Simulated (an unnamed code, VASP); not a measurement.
# TlCl in VASP and in the unnamed code

```
CELL_PARAMETERS angstrom
3.90000 0.00000 0.00000
0.00000 3.90000 0.00000
0.00000 0.00000 3.90000
ATOMIC_POSITIONS crystal
Tl 0.00000 0.00000 0.00000
Cl 0.50000 0.50000 0.50000
```

Alike in both runs: task single point; functional r2SCAN; k mesh 6 × 6 × 6; occupations fermi-dirac, width 0.02 eV; no spin polarisation.

|  | VASP | unnamed code |
| --- | --- | --- |
| version | VASP 6.6.1 | unnamed-code development build |
| potentials or method | VASP PAW PBE potentials, release 64 (Tl_d, Cl), cutoff 550 eV | plane waves, all-electron PAW datasets generated for the crystal |

```tsv
	VASP	unnamed code	unnamed code less VASP
gap on the k mesh at the Fermi level (eV)	2.63	2.62	-0.001
```

VASP's potentials were made for PBE, not for r2SCAN. The unnamed code ran all-electron here, and VASP with PAW potentials.

Neither program's run includes spin-orbit coupling.

The command was `mpirun -np 1 vasp_std > vasp.out`.
